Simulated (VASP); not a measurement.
Wanted: the native input for a VASP 6.6.1 run.

* Task: single point
* Functional: PBEsol
* Potentials or basis: VASP PAW PBE potentials, release 64 (Re, Pt)
* Cutoff: 520 eV
* k mesh: 15 × 15 × 2
* Occupations: gaussian, width 0.1 eV
* Spin: no spin polarisation
* Dipole correction: no
* Further INCAR settings: ALGO = Normal; EDIFF = 1e-07; NBANDS = 44; ISYM = 0

The structure of RePt (an interface model) lies in POSCAR:

```
RePt
1.0
    2.7439667038     -0.0000000219      0.0004567475
   -1.3719833709      2.3763449055      0.0000000000
   10.9788828960      6.3386609954     18.1044661592
Re Pt
4 4
Direct
    0.5154119997      0.2577059999      0.0283949610
    0.5277918853      0.2638959426      0.1510690532
    0.5328671447      0.2664335724      0.2750573787
    0.5452470303      0.2726235151      0.3977314709
    0.5596594086      0.2798297043      0.5200521678
    0.5388684259      0.2694342129      0.6489448779
    0.5217906041      0.2608953021      0.7771815540
    0.5009996214      0.2504998107      0.9060742641
```

The input as run:

INCAR

```
PREC = Accurate
ENCUT = 520
EDIFF = 1E-7
ISMEAR = 0
SIGMA = 0.1
LREAL = False
LASPH = True
NELM = 100
ALGO = Normal
ISIF = 2
LWAVE = False
LCHARG = False
GGA = PS
NBANDS = 44
ISYM = 0
```

KPOINTS

```
regular mesh
0
Gamma
  15 15 2
```

Potentials or basis: VASP PAW PBE potentials, release 64 (Re, Pt).

Launch:

```sh
$ cat potpaw_PBE.64/Re/POTCAR potpaw_PBE.64/Pt/POTCAR > POTCAR
$ mpirun -np 1 vasp_std > vasp.out
```

Results of the run:

| Quantity | Value |
| --- | --- |
| Pressure | 0.1 GPa |
| Largest force | 0.030 eV/Å |
| Band gap on the k mesh | zero (band 34 reaches 10.97 eV, above the bottom of band 35 at 8.65 eV) |

Caveat: the PAW data sets were made with another functional, which shifts forces and pressure a little; spin-orbit coupling is left out, which moves the levels of the heavy elements.

It took 120 min on 1 thread of AMD EPYC 7571, with other jobs on the host, peak memory 0.91 GiB.
